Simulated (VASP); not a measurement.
# InAs (F-43m) in VASP: further runs

InAs is run at these levels: PBEsol; tasks: vibrations by perturbation theory, elastic constants.

Program: VASP 6.6.1. These are calculated values, not measurements. Logs are shortened: lines on timing, memory, paths and dates and some standing lists are left out, and cuts for length are marked.

### 1 The cell of the first run

The structure is cubic, space group F-43m (No. 216). Conventional cell: a = 5.788 Å, b = 5.788 Å, c = 5.788 Å, α = 90.00°, β = 90.00°, γ = 90.00°. In (site symmetry -43m) has 4 As at 2.51 Å within 3.3 Å. Within 3.3 Å of As (site symmetry -43m) lie 4 In at 2.51 Å.

### 2 Vibrations by perturbation theory, PBEsol

Input file INCAR:

```
  ALGO = Normal
  EDIFF = 1E-8
  ENCUT = 520
  GGA = PS
  IBRION = 8
  ISIF = 2
  ISMEAR = -1
  LASPH = True
  LCHARG = False
  LREAL = False
  LWAVE = False
  NBANDS = 16
  NELM = 80
  NSW = 1
  PREC = Accurate
  SIGMA = 0.15
```

Input file KPOINTS:

```
k-points
0
Gamma
  12 12 12
```

Input file POSCAR:

```
InAs
1.0
    0.0000000000      2.8942415900      2.8942415900
    2.8942415900      0.0000000000      2.8942415900
    2.8942415900      2.8942415900      0.0000000000
In As
1 1
Direct
    0.0000000000      0.0000000000      0.0000000000
    0.7500000000      0.7500000000      0.7500000000
```

Potentials or basis: VASP PAW PBE potentials, release 64 (In_d, As).

Command:

```
$ cat potpaw_PBE.64/In_d/POTCAR potpaw_PBE.64/As/POTCAR > POTCAR
$ mpirun -np 1 vasp_std > vasp.out
```

OUTCAR:

```text
EDIFF = 1E-8
   ENCUT = 520
   GGA = PS
   IBRION = 8
   ISIF = 2
   ISMEAR = -1
   LASPH = True
   LREAL = False
   NELM = 80
   NSW = 1
   PREC = Accurate

 ion  position               nearest neighbor table
   1  0.000  0.000  0.000-   2 2.51   2 2.51   2 2.51   2 2.51
   2  0.750  0.750  0.750-   1 2.51   1 2.51   1 2.51   1 2.51

  LATTYP: Found a face centered cubic cell.
 ALAT       =     5.7884831800

  Lattice vectors:

 A1 = (   0.0000000000,   2.8942415900,   2.8942415900)
 A2 = (   2.8942415900,   0.0000000000,   2.8942415900)
 A3 = (   2.8942415900,   2.8942415900,   0.0000000000)

Analysis of symmetry for initial positions (statically):
=====================================================================
 Subroutine PRICEL returns:
 Original cell was already a primitive cell.

 Routine SETGRP: Setting up the symmetry group for a
 face centered cubic supercell.

 Subroutine GETGRP returns: Found 24 space group operations
 (whereof 24 operations were pure point group operations)
 out of a pool of 48 trial point group operations.

The static configuration has the point symmetry T_d .

Analysis of symmetry for dynamics (positions and initial velocities):
=====================================================================
 Subroutine PRICEL returns:
 Original cell was already a primitive cell.

 Routine SETGRP: Setting up the symmetry group for a
 face centered cubic supercell.

 Subroutine GETGRP returns: Found 24 space group operations
 (whereof 24 operations were pure point group operations)
 out of a pool of 48 trial point group operations.

The dynamic configuration has the point symmetry T_d .

 Subroutine INISYM returns: Found 24 space group operations
 (whereof 24 operations are pure point group operations),
 and found     1 'primitive' translations

----------------------------------------------------------------------------------------

                                     Primitive cell

  volume of cell :      48.4880

[... 613 lines left out ...]
 -----------------------------------------------------------------------------
  energy-cutoff  :      520.00
  volume of cell :       48.49
      direct lattice vectors                 reciprocal lattice vectors
     0.000000000  2.894241590  2.894241590    -0.172756829  0.172756829  0.172756829
     2.894241590  0.000000000  2.894241590     0.172756829 -0.172756829  0.172756829
     2.894241590  2.894241590  0.000000000     0.172756829  0.172756829 -0.172756829

 POSITION                                       TOTAL-FORCE (eV/Angst)
 -----------------------------------------------------------------------------------
      0.00000      0.00000      0.00000        -0.000000     -0.000000     -0.000000
      4.34136      4.34136      4.34136         0.000000      0.000000      0.000000
 -----------------------------------------------------------------------------------
    total drift:                                0.000000      0.000000      0.000000

  FREE ENERGIE OF THE ION-ELECTRON SYSTEM (eV)
  ---------------------------------------------------
  free  energy   TOTEN  =        -8.2271318567 eV

  energy  without entropy=       -8.2256533336  energy(sigma->0) =       -8.22639260

[... ionic steps 2 to 3 ...]

--------------------------------------- Ionic step        4  -------------------------------------------

------------------------ aborting loop because EDIFF is reached ----------------------------------------

[... ionic steps 5 to 6 ...]

--------------------------------------- Ionic step        7  -------------------------------------------

 Free energy of the ion-electron system (eV)
  ---------------------------------------------------
  ---------------------------------------------------
  free energy    TOTEN  =        -0.04551821 eV

  energy without entropy =       -0.04551821

------------------------ aborting loop because EDIFF is reached ----------------------------------------

 INTERNAL STRAIN TENSOR  FOR ION    2  DIRECTION 1   (eV/Angst):
 -----------------------------------------------------------------------------
    -0.00461  0.00000  0.00000
     0.00000  0.00273 14.05809
     0.00000 14.05809  0.00273

 INTERNAL STRAIN TENSOR FOR ION    2 for displacements in x,y,z  (eV/Angst):
          X           Y           Z          XY          YZ          ZX
  --------------------------------------------------------------------------------
  x     0.00000     0.00000     0.00000     0.00000    14.05809     0.00000
  y     0.00000     0.00000     0.00000     0.00000     0.00000    14.05809
  z     0.00000     0.00000     0.00000    14.05809     0.00000     0.00000

 SECOND DERIVATIVES (NOT SYMMETRIZED)
 ------------------------------------
               1X          1Y          1Z          2X          2Y          2Z
  1X   -10.838473    0.000000    0.000000   10.838473    0.000000    0.000000
  1Y     0.000000  -10.838473    0.000000    0.000000   10.838473    0.000000
  1Z     0.000000    0.000000  -10.838473    0.000000    0.000000   10.838473
  2X    10.818342    0.000000    0.000000  -10.818342    0.000000    0.000000
  2Y     0.000000   10.818342    0.000000    0.000000  -10.818342    0.000000
  2Z     0.000000    0.000000   10.818342    0.000000    0.000000  -10.818342

 Eigenvectors and eigenvalues of the dynamical matrix
 ----------------------------------------------------

   1 f  =    7.639394 THz    47.999727 2PiTHz  254.822749 cm-1    31.593980 meV
             X         Y         Z           dx          dy          dz
      0.000000  0.000000  0.000000     0.000000    0.628734    0.000000
      4.341362  4.341362  4.341362     0.000000   -0.777620    0.000000
[... 21 lines left out ...]
   6 f/i=    0.003472 THz     0.021814 2PiTHz    0.115808 cm-1     0.014358 meV
             X         Y         Z           dx          dy          dz
      0.000000  0.000000  0.000000     0.000000    0.000000    0.777620
      4.341362  4.341362  4.341362     0.000000    0.000000    0.628734

--------------------------------------------------------------------------------------------------------

 ELASTIC MODULI CONTR FROM IONIC RELAXATION (kBar)
 Direction    XX          YY          ZZ          XY          YZ          ZX
 --------------------------------------------------------------------------------
 XX          -0.0000     -0.0000     -0.0000     -0.0000     -0.0000     -0.0000
 YY          -0.0000     -0.0000     -0.0000     -0.0000     -0.0000      0.0000
 ZZ          -0.0000     -0.0000     -0.0000      0.0000     -0.0000     -0.0000
 XY          -0.0000     -0.0000      0.0000   -596.6488      0.0000     -0.0000
 YZ          -0.0000     -0.0000     -0.0000      0.0000   -596.6488     -0.0000
 ZX          -0.0000      0.0000     -0.0000     -0.0000     -0.0000   -596.6488
 --------------------------------------------------------------------------------
```

stdout:

```text
POSCAR found type information on POSCAR InAs
 POSCAR found :  2 types and       2 ions
 scaLAPACK will be used
 -----------------------------------------------------------------------------
|                                                                             |
|                                                                             |
|     You enforced a specific xc type in the INCAR file but a different       |
|     I HOPE YOU KNOW WHAT YOU ARE DOING!                                     |
|                                                                             |
 -----------------------------------------------------------------------------

 LDA part: xc-table for (Slater+PW92), standard interpolation
 POSCAR, INCAR and KPOINTS ok, starting setup
 FFT: planning ... GRIDC
 FFT: planning ... GRID_SOFT
 FFT: planning ... GRID
 WAVECAR not read
 entering main loop
 Linear response reoptimize wavefunctions to high precision
 Linear response DOF=           2
 Linear response progress:
 first order change of Fermi-energy  -0.22953E-04
 force on displaced ion       1 direction 1 : -10.838   0.000   0.000
 Linear response progress:
 first order change of Fermi-energy   0.23167E-03
 force on displaced ion       2 direction 1 : -10.818   0.000   0.000
 Linear response finished
```

Wall time 5.3 min (1 thread of Intel Xeon 6975P-C (Granite Rapids), shared host); peak memory 0.55 GiB.

Results:

| Quantity | Value |
| --- | --- |
| Highest phonon frequency at Γ, LO-TO splitting left out | 255 cm⁻¹ |

Phonon frequencies in cm⁻¹ (negative: imaginary):
```csv
q point,frequencies
"(0.000, 0.000, 0.000)",0 0 0 255 255 255
```

Caveat: the cell stands under pressure or tension, which shifts response properties; the PAW data sets were made with another functional, which shifts forces and pressure a little; spin-orbit coupling is left out, which moves the levels of the heavy elements.

### 3 Elastic constants, PBEsol

This run uses another cell than the first one, of 24.47 Å³/atom.

Input file INCAR:

```
SYSTEM = InAs
PREC     = Accurate       ! precision mode
ENCUT    = 600            ! plane-wave cutoff, eV
EDIFF    = 1E-8           ! SCF threshold, eV
ISMEAR   = -1             ! smearing method
SIGMA    = 0.15           ! smearing width, eV
LREAL    = .FALSE.        ! projectors in reciprocal space
LASPH    = .TRUE.         ! aspherical terms in the spheres
NELM     = 60             ! most SCF steps
ALGO     = Normal         ! electronic algorithm
ISIF     = 3              ! what is computed and relaxed
LWAVE    = .FALSE.        ! write WAVECAR
LCHARG   = .FALSE.        ! write CHGCAR
GGA      = PS             ! functional
NBANDS   = 16             ! bands
IBRION   = 6              ! ionic algorithm
NFREE    = 2            
POTIM    = 0.015          ! step
NSW      = 1              ! ionic steps
```

Input file KPOINTS:

```
regular mesh
0
G
  12 12 12
  0 0 0
```

Input file POSCAR:

```
InAs
1.0
    0.0000000000      2.9033505433      2.9033505433
    2.9033505433      0.0000000000      2.9033505433
    2.9033505433      2.9033505433      0.0000000000
In As
1 1
Direct
    0.0000000000      0.0000000000      0.0000000000
    0.7500000000      0.7500000000      0.7500000000
```

Potentials or basis: VASP PAW PBE potentials, release 64 (In_d, As).

Command:

```
$ cat potpaw_PBE.64/In_d/POTCAR potpaw_PBE.64/As/POTCAR > POTCAR
$ mpirun -np 1 vasp_std > vasp.out
```

OUTCAR:

```text
SYSTEM = InAs
   PREC = Accurate
   ENCUT = 600
   EDIFF = 1E-8
   ISMEAR = -1
   LREAL = .FALSE.
   LASPH = .TRUE.
   NELM = 60
   ISIF = 3
   GGA = PS
   IBRION = 6
   NFREE = 2
   POTIM = 0.015
   NSW = 1

 ion  position               nearest neighbor table
   1  0.000  0.000  0.000-   2 2.51   2 2.51   2 2.51   2 2.51
   2  0.750  0.750  0.750-   1 2.51   1 2.51   1 2.51   1 2.51

[... 904 lines left out ...]
             X         Y         Z           dx          dy          dz
      0.000000  0.000000  0.000000    -0.628473   -0.000000    0.000000
      4.355026  4.355026  4.355026     0.777831    0.000000    0.000000
[... 21 lines left out ...]
   6 f/i=    0.000894 THz     0.005616 2PiTHz    0.029815 cm-1     0.003697 meV
             X         Y         Z           dx          dy          dz
      0.000000  0.000000  0.000000     0.376413    0.020344    0.680383
      4.355026  4.355026  4.355026     0.304135    0.016437    0.549737

--------------------------------------------------------------------------------------------------------

 ELASTIC MODULI CONTR FROM IONIC RELAXATION (kBar)
 Direction    XX          YY          ZZ          XY          YZ          ZX
 --------------------------------------------------------------------------------
 XX          -0.0000     -0.0000     -0.0000     -0.0000     -0.0000     -0.0000
 YY          -0.0000     -0.0000     -0.0000     -0.0000     -0.0000     -0.0000
 ZZ          -0.0000     -0.0000     -0.0000     -0.0000     -0.0000     -0.0000
 XY          -0.0000     -0.0000     -0.0000   -595.0937      0.0000      0.0000
 YZ          -0.0000     -0.0000     -0.0000      0.0000   -595.0937      0.0000
 ZX          -0.0000     -0.0000     -0.0000      0.0000      0.0000   -595.0937
 --------------------------------------------------------------------------------

 TOTAL ELASTIC MODULI (kBar)
 Direction    XX          YY          ZZ          XY          YZ          ZX
 --------------------------------------------------------------------------------
 XX        1113.0607    838.8539    838.8539     -0.0000     -0.0000     -0.0000
 YY         838.8539   1113.0607    838.8539     -0.0000     -0.0000     -0.0000
 ZZ         838.8539    838.8539   1113.0607     -0.0000     -0.0000     -0.0000
 XY          -0.0000     -0.0000     -0.0000    339.8789      0.0000      0.0000
 YZ          -0.0000     -0.0000     -0.0000      0.0000    339.8789      0.0000
 ZX          -0.0000     -0.0000     -0.0000      0.0000      0.0000    339.8789
 --------------------------------------------------------------------------------
```

Wall time 25 min (1 thread of Intel Xeon 6975P-C (Granite Rapids), shared host); peak memory 0.81 GiB.

Results:

| Quantity | Value |
| --- | --- |
| Elastic constants C11, C12, C44 | 123, 95, 34 GPa |
| Voigt bulk modulus | 104 GPa |
| Highest phonon frequency at Γ, LO-TO splitting left out | 252 cm⁻¹ |

Phonon frequencies in cm⁻¹ (negative: imaginary):
| q point | frequencies |
| --- | --- |
| (0.000, 0.000, 0.000) | 0 0 0 252 252 252 |

Elastic tensor in Voigt notation (GPa, in the Cartesian axes of the cell as first typed):
```
123  95  95   0   0   0
 95 123  95   0   0   0
 95  95 123   0   0   0
  0   0   0  34   0   0
  0   0   0   0  34   0
  0   0   0   0   0  34
```

Clamped-ion elastic tensor (GPa):
```
123  95  95   0   0   0
 95 123  95   0   0   0
 95  95 123   0   0   0
  0   0   0  93   0   0
  0   0   0   0  93   0
  0   0   0   0   0  93
```

Note on the elastic constants: the cell is under a pressure of 11.2 GPa, the mean of the first three numbers on the first "in kB" line of OUTCAR. With IBRION = 6, VASP's tables follow a convention in which the nine constants of the upper-left block (C11, C12, …, C33) lack the cell's pressure, while stability, moduli and sound speeds follow from the slopes of stress against strain, which include it. So 11.2 GPa was added to those nine, and the others, such as C44, are unchanged. That makes C11 123 GPa in place of 111, and the Voigt bulk modulus 104 GPa in place of 93. The table in the OUTCAR excerpt is as VASP printed it.

Caveat: the cell is under stress, which shifts elastic constants; the PAW data sets were made with another functional, which shifts forces and pressure a little; spin-orbit coupling is left out, which moves the levels of the heavy elements.
